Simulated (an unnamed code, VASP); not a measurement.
# KI: VASP beside the unnamed code

```
CELL_PARAMETERS angstrom
2.54685 -4.41082 0.00000
2.54685 4.41082 0.00000
0.00000 0.00000 8.93101
ATOMIC_POSITIONS crystal
K 0.50000 0.50000 0.50000
K 0.50000 0.50000 0.00000
I 0.83340 0.16660 0.25000
I 0.16660 0.83340 0.75000
```

Change from the starting cell: hydrostatic strain +4.0%.

Alike in both runs: task single point; functional PBE; k mesh 6 × 6 × 4; occupations fermi-dirac, width 0.02 eV; no spin polarisation.

```csv
,VASP,unnamed code
version,VASP 6.6.1,unnamed code
potentials or method,"VASP PAW PBE potentials, release 64 (K_sv, I)","plane waves, PAW"
plane-wave cutoff (eV),520,420
valence electrons in the cell,32,52
```

|  | VASP | unnamed code | unnamed code less VASP |
| --- | --- | --- | --- |
| gap on the k mesh at the Fermi level (eV) | 3.61 | 3.61 | +0.003 |
| pressure (GPa) | -0.7 | -0.7 | -0.01 |
| traceless stress, the component that is largest in VASP (GPa) | -0.09 | -0.09 | -0.002 |

VASP's potentials hold 32 valence electrons a cell and the unnamed code's 52, so a difference there can come from the potentials and not from the codes.

Neither program's run includes spin-orbit coupling.

Run times:

- unnamed code: 7.8 s of wall time on 4 threads of an Arm Neoverse N1, started by `dft run input.yaml --threads 4 --pin off --max-ram 3686MiB --backend cpu --events-out ev --progress --plain --runs-dir out`.

Each run was timed once on a shared host, so it is rough. A run may also have computed things that aren't shown. The unnamed code was a development build.
